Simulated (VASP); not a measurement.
Wanted: the native input for a VASP 6.6.1 run.

| Property | Result |
| --- | --- |
| Task | single point |
| Functional | PBEsol |
| Potentials or basis | VASP PAW PBE potentials, release 64 (Sn_d, S) |
| Cutoff | 500 eV |
| k mesh | 6 × 6 × 4 |
| Occupations | gaussian, width 0.01 eV |
| Spin | no spin polarisation |
| Dipole correction | no |
| Further INCAR settings | ALGO = Normal; EDIFF = 1e-06; NBANDS = 20 |

The structure of SnS2 lies in POSCAR:

```
SnS2
1.0
    3.7564673401      0.0000000000      0.0000000000
   -1.8782336701      3.2531961405      0.0000000000
    0.0000000000      0.0000000000      6.0574197175
Sn S
1 2
Direct
    0.0000000000      0.0000000000      0.0000000000
    0.3333333333      0.6666666667      0.2500000000
    0.6666666667      0.3333333333      0.7500000000
```

These files were run (other wordings do the same):

INCAR

```
SYSTEM = SnS2
PREC = Accurate ; ENCUT = 500
EDIFF = 1E-6 ; ISMEAR = 0
SIGMA = 0.01 ; LREAL = .False.
LASPH = .True. ; NELM = 120
ALGO = Normal ; ISIF = 2
LWAVE = .False. ; LCHARG = .True.
GGA = PS ; LELF = .True.
LVHAR = .True. ; NBANDS = 20
GGA_COMPAT = .False.
```

KPOINTS

```
regular mesh
0
Gamma
  6 6 4
  0 0 0
```

Potentials or basis: VASP PAW PBE potentials, release 64 (Sn_d, S).

Command:

```console
$ cat potpaw_PBE.64/Sn_d/POTCAR potpaw_PBE.64/S/POTCAR > POTCAR
$ mpirun -np 1 vasp_std > vasp.out
```

It gave:

```yaml
Pressure: -5.4 GPa
Largest_force: 0.717 eV/Å
Band_gap_on_the_k_mesh: 1.21 eV (least direct gap 1.38 eV)
```

Caveat: the cell stands under tension; the PAW data sets were made with another functional, which shifts forces and pressure a little; spin-orbit coupling is left out, which moves the levels of the heavy elements; this functional lacks dispersion, which binds layers or chains, so the pressure and a relaxed spacing across them are unreliable.

Run time: 48 s on 1 thread of Intel Xeon 8259CL, on a shared host, peak memory 0.19 GiB.
